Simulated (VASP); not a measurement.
# Re (R-3m) in VASP: a series of runs

The runs below take Re through electric field gradients, with PBEsol.

Everything below comes from runs of VASP 6.6.1. Logs are shortened: lines on timing, memory, paths and dates and some standing lists are left out, and cuts for length are marked.

**1. The cell of the first run**

It takes space group R-3m (No. 166, trigonal). The conventional cell has a = 2.712 Å, b = 2.712 Å, c = 20.096 Å, α = 90.00°, β = 90.00°, γ = 120.00°. Within 3.6 Å of Re (site symmetry -3m) lie 12 Re at 2.71 to 2.73 Å. Re (site symmetry 3m) has 12 Re at 2.71 to 2.73 Å within 3.6 Å.

**2. Electric field gradients, PBEsol (equal xx and yy strain of -2 %)**

The input, INCAR:

```
PREC = Accurate ; ENCUT = 520
EDIFF = 1E-8 ; ISMEAR = -1
SIGMA = 0.05 ; LREAL = F
LASPH = T ; NELM = 80
ALGO = Normal ; ISIF = 2
LWAVE = F ; LCHARG = F
GGA = PS ; LEFG = T
NBANDS = 18
```

The input, KPOINTS:

```
Automatic mesh
0
Gamma
  15 15 15
```

The input, POSCAR:

```
Re
1.0
    1.3562446894      0.7830282365      6.6986080885
   -1.3562446894      0.7830282365      6.6986080885
    0.0000000000     -1.5660564730      6.6986080885
Re
3
Direct
    0.0000000000      0.0000000000      0.0000000000
    0.2221738800      0.2221738800      0.2221738800
    0.7778261200      0.7778261200      0.7778261200
```

Potentials or basis: VASP PAW PBE potentials, release 64 (Re).

Started as:

```bash
> cat potpaw_PBE.64/Re/POTCAR > POTCAR
> mpirun -np 1 vasp_std > vasp.out
```

OUTCAR:

```text
PREC = Accurate
   ENCUT = 520
   EDIFF = 1E-8
   ISMEAR = -1
   LREAL = F
   LASPH = T
   NELM = 80
   ISIF = 2
   GGA = PS

 ion  position               nearest neighbor table
   1  0.000  0.000  0.000-   3 2.73   2 2.73   3 2.73   3 2.73   2 2.73   2 2.73
   2  0.222  0.222  0.222-   3 2.73   3 2.73   3 2.73   1 2.73   1 2.73   1 2.73
   3  0.778  0.778  0.778-   2 2.73   2 2.73   2 2.73   1 2.73   1 2.73   1 2.73

  LATTYP: Found a trigonal (rhomboedric) cell.
 ALAT       =     6.8792356552
 COS(alpha) =     0.9222633675

  Lattice vectors:

 A1 = (   1.3562446894,   0.7830282365,   6.6986080885)
 A2 = (  -1.3562446894,   0.7830282365,   6.6986080885)
 A3 = (   0.0000000000,  -1.5660564730,   6.6986080885)

Analysis of symmetry for initial positions (statically):
=====================================================================
 Subroutine PRICEL returns:
 Original cell was already a primitive cell.

 Routine SETGRP: Setting up the symmetry group for a
 trigonal (rhombohedral) supercell.

 Subroutine GETGRP returns: Found 12 space group operations
 (whereof 12 operations were pure point group operations)
 out of a pool of 12 trial point group operations.

The static configuration has the point symmetry D_3d.

Analysis of symmetry for dynamics (positions and initial velocities):
=====================================================================
 Subroutine PRICEL returns:
 Original cell was already a primitive cell.

 Routine SETGRP: Setting up the symmetry group for a
 trigonal (rhombohedral) supercell.

 Subroutine GETGRP returns: Found 12 space group operations
 (whereof 12 operations were pure point group operations)
 out of a pool of 12 trial point group operations.

The dynamic configuration has the point symmetry D_3d.

 Subroutine INISYM returns: Found 12 space group operations
 (whereof 12 operations are pure point group operations),
 and found     1 'primitive' translations

----------------------------------------------------------------------------------------

                                     Primitive cell

  volume of cell :      42.6826

  direct lattice vectors                    reciprocal lattice vectors
     1.356244689  0.783028236  6.698608089     0.368665038  0.212848859  0.049761582
    -1.356244689  0.783028236  6.698608089    -0.368665038  0.212848859  0.049761582
     0.000000000 -1.566056473  6.698608089     0.000000000 -0.425697718  0.049761582

  length of vectors
     6.879235655  6.879235655  6.879235655     0.428596269  0.428596269  0.428596269

  position of ions in fractional coordinates (direct lattice)
     0.000000000  0.000000000  0.000000000
     0.222173880  0.222173880  0.222173880
     0.777826120  0.777826120  0.777826120

  ion indices of the primitive-cell ions
   primitive index   ion index
                 1           1
                 2           2
                 3           3

----------------------------------------------------------------------------------------

 KPOINTS: Automatic mesh

Automatic generation of k-mesh.
 Grid dimensions read from file:
 generate k-points for:   15   15   15

 Generating k-lattice:

  Cartesian coordinates                     Fractional coordinates (reciprocal lattice)
     0.024577669  0.014189924  0.003317439     0.066666667  0.000000000  0.000000000
    -0.024577669  0.014189924  0.003317439     0.000000000  0.066666667  0.000000000
     0.000000000 -0.028379848  0.003317439     0.000000000  0.000000000  0.066666667

  Length of vectors
     0.028573085  0.028573085  0.028573085

  Shift w.r.t. Gamma in fractional coordinates (k-lattice)
     0.000000000  0.000000000  0.000000000

 Subroutine IBZKPT returns following result:
 ===========================================

 Found    344 irreducible k-points:

 Following reciprocal coordinates:
            Coordinates               Weight
  0.000000  0.000000  0.000000      1.000000
  0.066667  0.000000  0.000000      6.000000
  0.133333 -0.000000  0.000000      6.000000
  0.200000 -0.000000  0.000000      6.000000
  0.266667 -0.000000  0.000000      6.000000
  0.333333 -0.000000  0.000000      6.000000
[... 16 lines left out ...]
  0.133333  0.133333  0.000000      6.000000
  0.200000  0.133333  0.000000     12.000000
 [... further k-points ...]
   k-points           NKPTS =    344   k-points in BZ     NKDIM =    344   number of bands    NBANDS=     18
   number of dos      NEDOS =    301   number of ions     NIONS =      3
   total plane-waves  NPLWV = 157464
   dimension x,y,z NGX =    54 NGY =   54 NGZ =   54
   dimension x,y,z NGXF=   108 NGYF=  108 NGZF=  108
   ions per type =               3
   NGX,Y,Z   is equivalent  to a cutoff of  13.05, 13.05, 13.05 a.u.
   NGXF,Y,Z  is equivalent  to a cutoff of  26.10, 26.10, 26.10 a.u.
 SYSTEM =  unknown system
   PREC   = accura    normal or accurate (medium, high low for compatibility)
   ISTART =      0    job   : 0-new  1-cont  2-samecut
   ICHARG =      2    charge: 1-file 2-atom 10-const
   ISPIN  =      1    spin polarized calculation?
   LNONCOLLINEAR =      F non collinear calculations
   LSORBIT =      F    spin-orbit coupling
   LASPH  =      T    aspherical Exc in radial PAW
   ENCUT  =  520.0 eV  38.22 Ry    6.18 a.u.  12.79 12.79 12.79*2*pi/ulx,y,z
   NELM   =     80;   NELMIN=  2; NELMDL= -5     # of ELM steps
   EDIFF  = 0.1E-07   stopping-criterion for ELM
   LREAL  =      F    real-space projection
   EDIFFG = 0.1E-06   stopping-criterion for IOM
   NSW    =      0    number of steps for IOM
   IBRION =     -1    ionic relax: 0-MD 1-quasi-New 2-CG
   NFREE  =      0    steps in history (QN), initial steepest desc. (CG)
   ISIF   =      2    stress and relaxation
   ISYM   =      2    0-nonsym 1-usesym 2-fastsym
   POTIM  = 0.5000    time-step for ionic-motion
   TEBEG  =    0.0;   TEEND  =   0.0 temperature during run
   PSTRESS=    0.0 pullay stress
   NELECT =      21.0000    total number of electrons
   NUPDOWN=      -1.0000    fix difference up-down
   EMIN   =  10.00;   EMAX   =-10.00  energy-range for DOS
   EFERMI =   0.00;   METHOD = LEGACY
   ISMEAR =    -1;   SIGMA  =   0.05  broadening in eV -4-tet -1-fermi 0-gaus
   EFERMI_NEDOS =   21; number of points for ismear=-14 and -15
   IALGO  =     38    algorithm
   IMIX   =      4    mixing-type and parameters
     AMIX     =   0.40;   BMIX     =  1.00
     AMIX_MAG =   1.60;   BMIX_MAG =  1.00
  volume/ion in A,a.u.               =      14.23        96.01
  Fermi-wavevector in a.u.,A,eV,Ry     =   1.292402  2.442285 22.725838  1.670302
  Thomas-Fermi vector in A             =   2.424112
   LORBIT       =      0    0 simple, 1 ext, 2 COOP (PROOUT), +10 PAW based schemes
   GGA     = PS    functional components
   LHFCALC =     F    Hartree Fock is set to
   AEXX    =    0.0000 exact exchange contribution
   IVDW    =     0    specifies the selected vdW correction
   LEPSILON=     F    determine dielectric tensor
   LRPA    =     F    only Hartree local field effects (RPA)
 non-spin polarized calculation
  energy-cutoff  :      520.00
  volume of cell :       42.68
 maximum number of plane-waves:      1167
 NGX is ok and might be reduce to    54

 number of electron      21.0000001 magnetization

 Free energy of the ion-electron system (eV)
  ---------------------------------------------------
  ext. energy  EPLUGINS =         0.00000000
  ---------------------------------------------------
  free energy    TOTEN  =       -40.03054753 eV

  energy without entropy =      -40.00989082  energy(sigma->0) =      -40.02021918

 E-fermi :   8.2444     XC(G=0): -14.0041

 val. band max:        8.2431413633   @ k =   0.2667   0.2667   0.0667
 cond. band min:       8.2467824168   @ k =   0.2667   0.0667   0.0000
 fundamental gap:      0.0036410535
 Fermi energy:         8.2443509422

 k-point     1 :       0.0000    0.0000    0.0000
  band No.  band energies     occupation
      1      -1.9925      2.00000
      2       1.0463      2.00000
      3       1.1032      2.00000
      4       6.2268      2.00000
      5       6.2410      2.00000
      6       6.2506      2.00000
[... 10 lines left out ...]
     17      11.5313      0.00000
     18      11.5313      0.00000
[... 466 lines left out ...]
      2       2.0219      2.00000
      3       2.3790      2.00000
      4       4.5712      2.00000
      5       4.7628      2.00000
      6       5.3580      2.00000
[... 10 lines left out ...]
     17      12.1897      0.00000
     18      13.2117      0.00000

 [... further k-points ...]

------------------------ aborting loop because EDIFF is reached ----------------------------------------

  FORCE on cell =-STRESS in cart. coord.  units (eV):
  Direction    XX          YY          ZZ          XY          YZ          ZX
  --------------------------------------------------------------------------------------
  -------------------------------------------------------------------------------------
  Total        3.6073014      3.6073014      0.7235098      0.0000000     -0.0000000      0.0000000
  in kB      135.4071878    135.4071878     27.1583720      0.0000000     -0.0000000      0.0000000
  external PRESSURE =      99.3242492 kB  Pullay stress =       0.0000000 kB

 VOLUME and BASIS-vectors are now :
 -----------------------------------------------------------------------------
  energy-cutoff  :      520.00
  volume of cell :       42.68
      direct lattice vectors                 reciprocal lattice vectors
     1.356244689  0.783028236  6.698608089     0.368665038  0.212848859  0.049761582
    -1.356244689  0.783028236  6.698608089    -0.368665038  0.212848859  0.049761582
     0.000000000 -1.566056473  6.698608089     0.000000000 -0.425697718  0.049761582

 POSITION                                       TOTAL-FORCE (eV/Angst)
 -----------------------------------------------------------------------------------
      0.00000      0.00000      0.00000         0.000000     -0.000000      0.000000
      0.00000      0.00000      4.46477         0.000000     -0.000000     -0.094861
      0.00000      0.00000     15.63106         0.000000      0.000000      0.094861
 -----------------------------------------------------------------------------------
    total drift:                                0.000000      0.000000     -0.000000

  FREE ENERGIE OF THE ION-ELECTRON SYSTEM (eV)
  ---------------------------------------------------
  free  energy   TOTEN  =       -40.0305475317 eV

  energy  without entropy=      -40.0098908249  energy(sigma->0) =      -40.02021918

 Electric field gradients (V/A^2)
---------------------------------------------------------------------
 ion       V_xx      V_yy      V_zz      V_xy      V_xz      V_yz
---------------------------------------------------------------------
   1      19.598    19.598   -39.196     0.000     0.000    -0.000
   2      -1.669    -1.669     3.337    -0.000    -0.000     0.000
   3      -1.669    -1.669     3.337    -0.000    -0.000     0.000
---------------------------------------------------------------------

 Electric field gradients after diagonalization (V/A^2)
 (convention: |V_zz| > |V_xx| > |V_yy|)
----------------------------------------------------------------------
 ion       V_xx      V_yy      V_zz     asymmetry (V_yy - V_xx)/ V_zz
----------------------------------------------------------------------
   1      19.598    19.598   -39.196       0.000
   2      -1.669    -1.669     3.337       0.000
   3      -1.669    -1.669     3.337       0.000
----------------------------------------------------------------------

           NMR quadrupolar parameters

 Cq : quadrupolar parameter    Cq=e*Q*V_zz/h
 eta: asymmetry parameters     (V_yy - V_xx)/ V_zz
 Q  : nuclear electric quadrupole moment in mb (millibarn)
----------------------------------------------------------------------
 ion       Cq(MHz)       eta       Q (mb)
----------------------------------------------------------------------
   1      -0.095       0.000       1.000
   2       0.008       0.000       1.000
   3       0.008       0.000       1.000
----------------------------------------------------------------------
```

Run time: 17 min. Hardware: 1 thread of Intel Xeon 6975P-C (Granite Rapids), shared host; peak memory 0.54 GiB.

Results:

```
Free energy                             : -40.0305 eV
Pressure                                : 9.9 GPa
Largest force                           : 0.095 eV/Å
Band gap on the k mesh                  : zero (an odd number of electrons rules out a gap without spin polarisation)
Largest electric field gradient by atom : Re -39.2, +3.3 (each value once) V/Å²
```

Forces on the atoms (eV/Å):
```
Re   0.000  0.000  0.000
Re   0.000  0.000 -0.095
Re   0.000  0.000  0.095
```

Stress tensor (GPa, compression positive):
```
13.54  0.00  0.00
 0.00 13.54  0.00
 0.00  0.00  2.72
```

Electric field gradients, principal values (V/Å²):
| atom | least | middle | greatest (by size) |
| --- | --- | --- | --- |
| 1 Re | 19.598 | 19.598 | -39.196 |
| 2 Re | -1.669 | -1.669 | 3.337 |
| 3 Re | -1.669 | -1.669 | 3.337 |

Caveat: the cell differs from its parent crystal (equal xx and yy strain of -2 %); the stress differs along the axes, from 3 to 14 GPa; without QUAD_EFG the Cq values of the log hold for a quadrupole moment of 1 mb, not for the nuclei; the PAW data sets were made with another functional, which shifts forces and pressure a little; spin-orbit coupling is left out, which moves the levels of the heavy elements.

(Continued in part 2 of 2.)
